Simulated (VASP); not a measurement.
Write the native input for VASP 6.6.1 that does the following.

| Item | Value |
| --- | --- |
| Task | single point |
| Functional | LDA |
| Potentials or basis | VASP PAW LDA potentials, release 64 (Pt, F) |
| Cutoff | 520 eV |
| k mesh | 10 × 10 × 1 |
| Occupations | gaussian, width 0.1 eV |
| Spin | collinear spin |
| Starting moments | [0.0, 0.0, 0.0, 1.0] μB |
| Dipole correction | yes |
| Further INCAR settings | ALGO = Normal; EDIFF = 1e-06; NBANDS = 30 |

The structure of Pt3F lies in POSCAR:

```
Pt3F
1.0
    2.7531447025      0.0000000000      0.0000000000
    0.0000000000      2.7531447025      0.0000000000
    0.0000000000      0.0000000000     20.7717313221
Pt F
3 1
Direct
    0.5000000000      0.5000000000      0.1925694078
    0.0000000000      0.0000000000      0.2833832765
    0.5000000000      0.5000000000      0.3741494246
    0.8333333333      0.5000000000      0.4559914229
```

One way to write it, as run:

INCAR

```
PREC     = Accurate       # precision mode
ENCUT    = 520            # plane-wave cutoff, eV
EDIFF    = 1E-6           # SCF threshold, eV
ISMEAR   = 0              # smearing method
SIGMA    = 0.1            # smearing width, eV
LREAL    = False          # projectors in reciprocal space
LASPH    = True           # aspherical terms in the spheres
NELM     = 150            # most SCF steps
ALGO     = Normal         # electronic algorithm
ISIF     = 2              # what is computed and relaxed
LWAVE    = False          # write WAVECAR
LCHARG   = False          # write CHGCAR
ISPIN    = 2              # spin polarisation
MAGMOM   = 0 0 0 1        # initial moments
LORBIT   = 11             # projections on sites
LMAXMIX  = 4              # l up to which the mixer works
LDIPOL   = True         
IDIPOL   = 3            
DIPOL    = 0.5 0.5 0.327
GGA      = CA             # functional
NBANDS   = 30             # bands
```

KPOINTS

```
regular mesh
0
Gamma
  10 10 1
```

Potentials or basis: VASP PAW LDA potentials, release 64 (Pt, F).

Launch:

```bash
$ cat potpaw_LDA.64/Pt/POTCAR potpaw_LDA.64/F/POTCAR > POTCAR
$ mpirun -np 1 vasp_std > vasp.out
```

It gave:

- Largest force: 0.726 eV/Å
- Net moment: 0.00 μB per cell
- Valence electrons inside the program's atomic spheres: Pt 9.16, 9.40, 9.24; F 5.97

Run time: 13 min on 1 thread of Intel Xeon 8259CL (shared host), peak memory 0.39 GiB.
